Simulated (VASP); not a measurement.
# Si (Fd-3m) in VASP: notebook

The runs below take Si through single point, with r2SCAN.

Program: VASP 6.6.1. These are calculated values, not measurements. Logs are shortened: lines on timing, memory, paths and dates and some standing lists are left out, and cuts for length are marked.

## 1. The cell of the first run

The structure is cubic, space group Fd-3m (No. 227). Conventional cell: a = 5.444 Å, b = 5.444 Å, c = 5.444 Å, α = 90.00°, β = 90.00°, γ = 90.00°. Within 3.1 Å of Si (site symmetry -43m) lie 4 Si at 2.36 Å.

## 2. Single point, r2SCAN (20.17 Å³/atom)

POSCAR reads:

```
Si
1.0
    0.0000000000      2.7220971858      2.7220971858
    2.7220971858      0.0000000000      2.7220971858
    2.7220971858      2.7220971858      0.0000000000
Si
2
Direct
   -0.1250000000     -0.1250000000     -0.1250000000
    0.1250000000      0.1250000000      0.1250000000
```

INCAR.step1 reads:

```
  ALGO = Normal
  EDIFF = 1E-5
  ENCUT = 550
  GGA = PE
  GGA_COMPAT = F
  ISMEAR = -1
  LASPH = T
  LCHARG = F
  LREAL = F
  LWAVE = T
  NBANDS = 11
  NELM = 120
  PREC = Accurate
  SIGMA = 0.08
```

INCAR.step2 reads:

```
  ALGO = Normal
  EDIFF = 1E-6
  ENCUT = 550
  GGA_COMPAT = F
  ISIF = 2
  ISMEAR = -1
  ISTART = 1
  LASPH = T
  LCHARG = T
  LELF = T
  LMIXTAU = T
  LREAL = F
  LVHAR = T
  LWAVE = F
  METAGGA = R2SCAN
  NBANDS = 11
  NELM = 120
  PREC = Accurate
  SIGMA = 0.08
```

KPOINTS reads:

```
k-points
0
Gamma
  13 13 13
```

Potentials or basis: VASP PAW PBE potentials, release 64 (Si).

Launch:

```
$ cat potpaw_PBE.64/Si/POTCAR > POTCAR
$ cp INCAR.step1 INCAR
$ mpirun -np 1 vasp_std > vasp.out
$ cp INCAR.step2 INCAR
$ mpirun -np 1 vasp_std > vasp.out
```

OUTCAR:

```text
EDIFF = 1E-6
   ENCUT = 550
   ISIF = 2
   ISMEAR = -1
   ISTART = 1
   LASPH = T
   LREAL = F
   METAGGA = R2SCAN
   NELM = 120
   PREC = Accurate

 ion  position               nearest neighbor table
   1  0.875  0.875  0.875-   2 2.36   2 2.36   2 2.36   2 2.36
   2  0.125  0.125  0.125-   1 2.36   1 2.36   1 2.36   1 2.36

  LATTYP: Found a face centered cubic cell.
 ALAT       =     5.4441943716

  Lattice vectors:

 A1 = (   0.0000000000,   2.7220971858,   2.7220971858)
 A2 = (   2.7220971858,   0.0000000000,   2.7220971858)
 A3 = (   2.7220971858,   2.7220971858,   0.0000000000)

Analysis of symmetry for initial positions (statically):
=====================================================================
 Subroutine PRICEL returns:
 Original cell was already a primitive cell.

 Routine SETGRP: Setting up the symmetry group for a
 face centered cubic supercell.

 Subroutine GETGRP returns: Found 48 space group operations
 (whereof 12 operations were pure point group operations)
 out of a pool of 48 trial point group operations.

The static configuration has the point symmetry D_3d.
 The point group associated with its full space group is O_h .

Analysis of symmetry for dynamics (positions and initial velocities):
=====================================================================
 Subroutine PRICEL returns:
 Original cell was already a primitive cell.

 Routine SETGRP: Setting up the symmetry group for a
 face centered cubic supercell.

 Subroutine GETGRP returns: Found 48 space group operations
 (whereof 12 operations were pure point group operations)
 out of a pool of 48 trial point group operations.

The dynamic configuration has the point symmetry D_3d.
 The point group associated with its full space group is O_h .

 Subroutine INISYM returns: Found 48 space group operations
 (whereof 12 operations are pure point group operations),
 and found     1 'primitive' translations

----------------------------------------------------------------------------------------

                                     Primitive cell

  volume of cell :      40.3405

  direct lattice vectors                    reciprocal lattice vectors
     0.000000000  2.722097186  2.722097186    -0.183681906  0.183681906  0.183681906
     2.722097186  0.000000000  2.722097186     0.183681906 -0.183681906  0.183681906
     2.722097186  2.722097186  0.000000000     0.183681906  0.183681906 -0.183681906

  length of vectors
     3.849626758  3.849626758  3.849626758     0.318146394  0.318146394  0.318146394

  position of ions in fractional coordinates (direct lattice)
     0.875000000  0.875000000  0.875000000
     0.125000000  0.125000000  0.125000000

  ion indices of the primitive-cell ions
   primitive index   ion index
                 1           1
                 2           2

----------------------------------------------------------------------------------------

 KPOINTS: k-points

Automatic generation of k-mesh.
 Grid dimensions read from file:
 generate k-points for:   13   13   13

 Generating k-lattice:

  Cartesian coordinates                     Fractional coordinates (reciprocal lattice)
    -0.014129377  0.014129377  0.014129377     0.076923077  0.000000000  0.000000000
     0.014129377 -0.014129377  0.014129377     0.000000000  0.076923077  0.000000000
     0.014129377  0.014129377 -0.014129377     0.000000000  0.000000000  0.076923077

  Length of vectors
     0.024472800  0.024472800  0.024472800

  Shift w.r.t. Gamma in fractional coordinates (k-lattice)
     0.000000000  0.000000000  0.000000000

 Subroutine IBZKPT returns following result:
 ===========================================

 Found     84 irreducible k-points:

 Following reciprocal coordinates:
            Coordinates               Weight
  0.000000  0.000000  0.000000      1.000000
  0.076923  0.000000  0.000000      8.000000
  0.153846  0.000000  0.000000      8.000000
  0.230769  0.000000  0.000000      8.000000
  0.307692  0.000000  0.000000      8.000000
  0.384615  0.000000  0.000000      8.000000
[... 16 lines left out ...]
  0.384615  0.153846  0.000000     24.000000
  0.461538  0.153846  0.000000     24.000000
 [... further k-points ...]
   k-points           NKPTS =     84   k-points in BZ     NKDIM =     84   number of bands    NBANDS=     11
   number of dos      NEDOS =    301   number of ions     NIONS =      2
   total plane-waves  NPLWV =  27000
   dimension x,y,z NGX =    30 NGY =   30 NGZ =   30
   dimension x,y,z NGXF=    60 NGYF=   60 NGZF=   60
   ions per type =               2
   NGX,Y,Z   is equivalent  to a cutoff of  12.96, 12.96, 12.96 a.u.
   NGXF,Y,Z  is equivalent  to a cutoff of  25.91, 25.91, 25.91 a.u.
 SYSTEM =  unknown system
   PREC   = accura    normal or accurate (medium, high low for compatibility)
   ISTART =      1    job   : 0-new  1-cont  2-samecut
   ICHARG =      0    charge: 1-file 2-atom 10-const
   ISPIN  =      1    spin polarized calculation?
   LNONCOLLINEAR =      F non collinear calculations
   LSORBIT =      F    spin-orbit coupling
   LASPH  =      T    aspherical Exc in radial PAW
   ENCUT  =  550.0 eV  40.42 Ry    6.36 a.u.   7.36  7.36  7.36*2*pi/ulx,y,z
   NELM   =    120;   NELMIN=  2; NELMDL=  0     # of ELM steps
   EDIFF  = 0.1E-05   stopping-criterion for ELM
   LREAL  =      F    real-space projection
   EDIFFG = 0.1E-04   stopping-criterion for IOM
   NSW    =      0    number of steps for IOM
   IBRION =     -1    ionic relax: 0-MD 1-quasi-New 2-CG
   NFREE  =      0    steps in history (QN), initial steepest desc. (CG)
   ISIF   =      2    stress and relaxation
   ISYM   =      2    0-nonsym 1-usesym 2-fastsym
   POTIM  = 0.5000    time-step for ionic-motion
   TEBEG  =    0.0;   TEEND  =   0.0 temperature during run
   PSTRESS=    0.0 pullay stress
   NELECT =       8.0000    total number of electrons
   NUPDOWN=      -1.0000    fix difference up-down
   EMIN   =  10.00;   EMAX   =-10.00  energy-range for DOS
   EFERMI =   0.00;   METHOD = LEGACY
   ISMEAR =    -1;   SIGMA  =   0.08  broadening in eV -4-tet -1-fermi 0-gaus
   EFERMI_NEDOS =   21; number of points for ismear=-14 and -15
   IALGO  =     38    algorithm
   IMIX   =      4    mixing-type and parameters
     AMIX     =   0.40;   BMIX     =  1.00
     AMIX_MAG =   1.60;   BMIX_MAG =  1.00
  volume/ion in A,a.u.               =      20.17       136.12
  Fermi-wavevector in a.u.,A,eV,Ry     =   0.954680  1.804084 12.400541  0.911414
  Thomas-Fermi vector in A             =   2.083449
   LORBIT       =      0    0 simple, 1 ext, 2 COOP (PROOUT), +10 PAW based schemes
   METAGGA = R2SCAN    functional components
   LHFCALC =     F    Hartree Fock is set to
   AEXX    =    0.0000 exact exchange contribution
   IVDW    =     0    specifies the selected vdW correction
   LEPSILON=     F    determine dielectric tensor
   LRPA    =     F    only Hartree local field effects (RPA)
 non-spin polarized calculation
  energy-cutoff  :      550.00
  volume of cell :       40.34
 maximum number of plane-waves:      1243
 NGX is ok and might be reduce to    30

 number of electron       8.0000000 magnetization

 Free energy of the ion-electron system (eV)
  ---------------------------------------------------
  ext. energy  EPLUGINS =         0.00000000
  ---------------------------------------------------
  free energy    TOTEN  =       -17.55019151 eV

  energy without entropy =      -17.55010920  energy(sigma->0) =      -17.55015036

 E-fermi :   6.0490     XC(G=0):  -9.8255

 val. band max:        5.6620285066   @ k =   0.0000   0.0000   0.0000
 cond. band min:       6.4724780417   @ k =   0.3846   0.3846   0.0000
 fundamental gap:      0.8104495352
 Fermi energy:         6.0489698362

 k-point     1 :       0.0000    0.0000    0.0000
  band No.  band energies     occupation
      1      -6.8112      2.00000
      2       5.6620      1.98426
      3       5.6620      1.98426
      4       5.6620      1.98426
      5       8.4172      0.00000
      6       8.4172      0.00000
      7       8.4172      0.00000
      8       9.5593      0.00000
      9      13.7853      0.00000
     10      13.7853      0.00000
     11      14.3313      0.00000

 k-point     2 :       0.0769    0.0000    0.0000
  band No.  band energies     occupation
      1      -6.7301      2.00000
      2       4.8998      2.00000
      3       5.5320      1.99688
      4       5.5320      1.99688
      5       8.5198      0.00000
      6       8.6090      0.00000
      7       8.6090      0.00000
      8      10.0988      0.00000
      9      13.5536      0.00000
     10      13.5536      0.00000
     11      14.6623      0.00000

 k-point     3 :       0.1538    0.0000    0.0000
  band No.  band energies     occupation
      1      -6.4888      2.00000
      2       3.4689      2.00000
      3       5.2421      1.99992
      4       5.2421      1.99992
      5       8.3563      0.00000
      6       9.0288      0.00000
      7       9.0288      0.00000
      8      11.3971      0.00000
      9      13.1945      0.00000
     10      13.1945      0.00000
     11      15.3795      0.00000

 k-point     4 :       0.2308    0.0000    0.0000
  band No.  band energies     occupation
      1      -6.0953      2.00000
      2       1.9695      2.00000
      3       4.9329      2.00000
      4       4.9329      2.00000
      5       8.0749      0.00000
      6       9.3711      0.00000
      7       9.3711      0.00000
      8      12.8184      0.00000
      9      13.1942      0.00000
     10      13.1942      0.00000
     11      15.4171      0.00000

 k-point     5 :       0.3077    0.0000    0.0000
  band No.  band energies     occupation
      1      -5.5694      2.00000
      2       0.5660      2.00000
      3       4.6757      2.00000
      4       4.6757      2.00000
      5       7.8155      0.00000
      6       9.4451      0.00000
      7       9.4451      0.00000
      8      13.7984      0.00000
      9      13.7984      0.00000
     10      13.9685      0.00000
     11      15.2901      0.00000
[... 211 lines left out ...]
 k-point    21 :       0.2308    0.1538    0.0000
  band No.  band energies     occupation
      1      -6.0867      2.00000
      2       2.7531      2.00000
      3       4.2000      2.00000
      4       4.2459      2.00000
      5       7.6723      0.00000
      6      10.0203      0.00000
      7      10.5741      0.00000
      8      10.6476      0.00000
      9      13.4889      0.00000
     10      14.4528      0.00000
     11      16.6570      0.00000

 k-point    22 :       0.3077    0.1538    0.0000
  band No.  band energies     occupation
      1      -5.6470      2.00000
      2       1.4513      2.00000
      3       3.8540      2.00000
      4       3.9567      2.00000
      5       7.9236      0.00000
      6      10.0387      0.00000
      7      10.4942      0.00000
      8      10.8974      0.00000
      9      14.8949      0.00000
     10      14.9071      0.00000
     11      16.6973      0.00000

 k-point    23 :       0.3846    0.1538    0.0000
  band No.  band energies     occupation
      1      -5.0869      2.00000
      2       0.1942      2.00000
      3       3.4406      2.00000
      4       3.8293      2.00000
      5       8.0089      0.00000
      6      10.0962      0.00000
      7      10.7945      0.00000
      8      10.9640      0.00000
      9      15.8434      0.00000
     10      16.0948      0.00000
     11      16.6349      0.00000

 k-point    24 :       0.4615    0.1538    0.0000
  band No.  band energies     occupation
      1      -4.4844      2.00000
      2      -0.8640      2.00000
      3       3.0890      2.00000
      4       3.8238      2.00000
      5       8.0143      0.00000
      6       9.9587      0.00000
      7      10.5451      0.00000
      8      12.1491      0.00000
      9      15.7916      0.00000
     10      17.0459      0.00000
     11      17.9852      0.00000

 [... further k-points ...]

------------------------ aborting loop because EDIFF is reached ----------------------------------------

  FORCE on cell =-STRESS in cart. coord.  units (eV):
  Direction    XX          YY          ZZ          XY          YZ          ZX
  --------------------------------------------------------------------------------------
  -------------------------------------------------------------------------------------
  Total       -0.0594377     -0.0594377     -0.0594377     -0.0000000      0.0000000     -0.0000000
  in kB       -2.3606487     -2.3606487     -2.3606487     -0.0000000      0.0000000     -0.0000000
  external PRESSURE =      -2.3606487 kB  Pullay stress =       0.0000000 kB

 VOLUME and BASIS-vectors are now :
 -----------------------------------------------------------------------------
  energy-cutoff  :      550.00
  volume of cell :       40.34
      direct lattice vectors                 reciprocal lattice vectors
     0.000000000  2.722097186  2.722097186    -0.183681906  0.183681906  0.183681906
     2.722097186  0.000000000  2.722097186     0.183681906 -0.183681906  0.183681906
     2.722097186  2.722097186  0.000000000     0.183681906  0.183681906 -0.183681906

 POSITION                                       TOTAL-FORCE (eV/Angst)
 -----------------------------------------------------------------------------------
      4.76367      4.76367      4.76367        -0.000000     -0.000000     -0.000000
      0.68052      0.68052      0.68052         0.000000      0.000000      0.000000
 -----------------------------------------------------------------------------------
    total drift:                               -0.000000      0.000000      0.000000

  FREE ENERGIE OF THE ION-ELECTRON SYSTEM (eV)
  ---------------------------------------------------
  free  energy   TOTEN  =       -17.5501915126 eV

  energy  without entropy=      -17.5501091995  energy(sigma->0) =      -17.55015036
```

It took 2.1 min on 1 thread of Intel Xeon 8481C, shared host; peak memory 0.18 GiB.

What came out:

```
Free energy            : -17.5502 eV
Pressure               : -0.2 GPa
Band gap on the k mesh : 0.81 eV (least direct gap 2.76 eV)
```

Caveat: the PAW data sets were made with another functional, which shifts forces and pressure a little; an odd mesh through Γ misses points on the zone boundary, where band edges can lie.

## 3. Single point, r2SCAN, collinear spin, zero start

This run uses another cell than the first one, of 9.08 Å³/atom.

POSCAR reads:

```
Si
1.0
    0.0000000000      2.0859687493      2.0859687493
    2.0859687493      0.0000000000      2.0859687493
    2.0859687493      2.0859687493      0.0000000000
Si
2
Direct
   -0.1250000000     -0.1250000000     -0.1250000000
    0.1250000000      0.1250000000      0.1250000000
```

INCAR.step1 reads:

```
PREC = Accurate ; ENCUT = 550
ISMEAR = -1 ; SIGMA = 0.08
LREAL = F ; LASPH = T
NELM = 200 ; ISPIN = 2
MAGMOM = 0 0 ; NBANDS = 15
GGA = PE ; ALGO = Normal
EDIFF = 1E-5 ; LWAVE = T
LCHARG = F ; GGA_COMPAT = F
```

INCAR.step2 reads:

```
PREC = Accurate ; ENCUT = 550
EDIFF = 1E-6 ; ISMEAR = -1
SIGMA = 0.08 ; LREAL = F
LASPH = T ; NELM = 200
ALGO = Normal ; ISIF = 2
LWAVE = F ; LCHARG = F
ISPIN = 2 ; MAGMOM = 0 0
LORBIT = 11 ; METAGGA = R2SCAN
LMIXTAU = T ; NBANDS = 15
ISTART = 1 ; GGA_COMPAT = F
```

KPOINTS reads:

```
regular mesh
0
Gamma
  13 13 13
```

Potentials or basis: VASP PAW PBE potentials, release 64 (Si).

Launch:

```
$ cat potpaw_PBE.64/Si/POTCAR > POTCAR
$ cp INCAR.step1 INCAR
$ mpirun -np 1 vasp_std > vasp.out
$ cp INCAR.step2 INCAR
$ mpirun -np 1 vasp_std > vasp.out
```

Run time: 1.7 min. Hardware: 1 thread of Intel Xeon 8481C, shared host; peak memory 0.17 GiB.

The run converged. Its results:

- Free energy: -4.7437 eV
- Pressure: 344.3 GPa
- Band gap on the k mesh: zero (filled and empty bands overlap)
- Net moment: 0.00 μB per cell
- Valence electrons inside the program's atomic spheres: Si 2.66

Levels at points of the mesh, in eV from the Fermi level:
Spin up:
```csv
k point,band 1,band 2,band 3,band 4,band 5,band 6,band 7,band 8,band 9
"(0.00, 0.00, 0.00)",-19.52,0.84,0.84,0.84,3.51,3.51,3.51,8.63,8.63
```
Spin down:
```csv
k point,band 2,band 3,band 4,band 5,band 6,band 7
"(0.00, 0.00, 0.00)",0.84,0.84,0.84,3.51,3.51,3.51
```

Caveat: the cell stands under pressure; the PAW data sets were made with another functional, which shifts forces and pressure a little.

## 4. Single point, r2SCAN (12.91 Å³/atom)

This run uses another cell than the first one, of 12.91 Å³/atom.

POSCAR reads:

```
Si
1.0
    0.0000000000      2.3458322427      2.3458322427
    2.3458322427      0.0000000000      2.3458322427
    2.3458322427      2.3458322427      0.0000000000
Si
2
Direct
   -0.1250000000     -0.1250000000     -0.1250000000
    0.1250000000      0.1250000000      0.1250000000
```

INCAR.step1 reads:

```
  ALGO = Normal
  EDIFF = 1E-5
  ENCUT = 550
  GGA = PE
  GGA_COMPAT = False
  ISMEAR = -1
  LASPH = True
  LCHARG = False
  LREAL = False
  LWAVE = True
  NBANDS = 11
  NELM = 120
  PREC = Accurate
  SIGMA = 0.08
```

INCAR.step2 reads:

```
  ALGO = Normal
  EDIFF = 1E-6
  ENCUT = 550
  GGA_COMPAT = False
  ISIF = 2
  ISMEAR = -1
  ISTART = 1
  LASPH = True
  LCHARG = False
  LMIXTAU = True
  LREAL = False
  LWAVE = False
  METAGGA = R2SCAN
  NBANDS = 11
  NELM = 120
  PREC = Accurate
  SIGMA = 0.08
```

KPOINTS reads:

```
k-points
0
Gamma
  13 13 13
```

Launch:

```
$ cat potpaw_PBE.64/Si/POTCAR > POTCAR
$ cp INCAR.step1 INCAR
$ mpirun -np 1 vasp_std > vasp.out
$ cp INCAR.step2 INCAR
$ mpirun -np 1 vasp_std > vasp.out
```

Run time: 69 s. Hardware: 1 thread of Intel Xeon 8481C, shared host; peak memory 0.17 GiB.

It converged, with:

```yaml
Free_energy: -14.2945 eV
Pressure: 103.4 GPa
Band_gap_on_the_k_mesh: zero (bands 4 and 5 overlap by 0.37 eV)
```

Levels at points of the mesh, in eV from the Fermi level:
```
           k point  band 2  band 3  band 4  band 5  band 6  band 7
(0.00, 0.00, 0.00)    0.21    0.21    0.21    3.03    3.03    3.03
```

Caveat: the cell stands under pressure; semilocal functionals underestimate gaps, and a narrow one can read as zero; the PAW data sets were made with another functional, which shifts forces and pressure a little.

## 5. Summary

| spin | cell | gap on the mesh (eV) | pressure (GPa) |
| --- | --- | --- | --- |
| off | a = 3.850 Å, angles 60.0°, 2 atoms | 0.81 | -0.2 |
| collinear, zero start | a = 2.950 Å, angles 60.0°, 2 atoms | none | 344.3 |
| off | a = 3.318 Å, angles 60.0°, 2 atoms | none | 103.4 |

Alike in all rows: task single point; level r2SCAN; potentials or basis VASP PAW PBE potentials, release 64 (Si); k mesh 13 × 13 × 13; cutoff (eV) 550; smearing fermi-dirac 0.08 eV.

Caveats: the PAW data sets were made with another functional, which shifts forces and pressure a little; the cell stands under pressure (at least some runs); an odd mesh through Γ misses points on the zone boundary, where band edges can lie (at least some runs); semilocal functionals underestimate gaps, and a narrow one can read as zero (at least some runs).

Total energies depend on the potentials used, so only differences within one code and one set of settings carry meaning.

The gap in the log of VASP goes by the Fermi energy; the results here count the filled bands.